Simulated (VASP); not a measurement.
Runs of VASP 6.6.1 on CsDyPt. The structure is that of space group P-6m2 (No. 187), or close to it. The cells are those of the table. The cell was generated, and may not be a known phase.

```csv
task,cell,k mesh,gap on the mesh (eV),pressure (GPa),relaxed volume (Å³/atom)
single point,"a = 5.330, b = 5.330, c = 3.370 Å, angles 90.0, 90.0, 120.0°, 3 atoms",12 × 12 × 10,none,0.5,-
relaxation of cell and atoms,"relaxed from a = 5.330, b = 5.330, c = 3.370 Å, angles 90.0, 90.0, 120.0°, 3 atoms",12 × 12 × 14,none,0.0,(a)
single point,"a = 4.894, b = 4.894, c = 4.906 Å, angles 90.0, 90.0, 120.0°, 3 atoms",6 × 6 × 4,none,-0.7,-
relaxation of cell and atoms,"relaxed from a = 4.894, b = 4.894, c = 4.906 Å, angles 90.0, 90.0, 120.0°, 3 atoms",12 × 12 × 10,none,0.0,28.00
single point,"a = 5.333, b = 5.333, c = 3.371 Å, angles 90.0, 90.0, 120.0°, 3 atoms",12 × 12 × 14,none,0.5,-
```

Alike in all rows: level PBE; potentials or basis VASP PAW PBE potentials, release 64 (Cs_sv, Dy_3, Pt), 4f in core; no spin polarisation; cutoff (eV) 500; smearing gaussian 0.1 eV.

Task: Fill in the values left out.

Result: (a) 28.01.

Caveats: spin-orbit coupling is left out, which moves the levels of the heavy elements; the 4f electrons are frozen in the core, so they carry no moment and show no levels; the stress differs along the axes, from -5 to 1 GPa (at least some runs); the volume moved by over 15 % at a fixed basis, so the end points are rough (at least some runs).

A k mesh can miss the band edges, and the runs leave out spin-orbit coupling on Cs, Dy, Pt.

A gap of «none» marks levels without a gap at the run's occupations.

Wall time of the runs with 3 atoms in the input: PBE single point (3 runs), 47 s to 4.7 min each; PBE cell relaxation (2 runs), 7.5 to 36 min each. They ran on one MPI rank of Intel Xeon 6975P-C (Granite Rapids). Launch command: `mpirun -np 1 vasp_std > vasp.out`. Each time covers all that its run computed. The hosts were shared, so the times are rough.
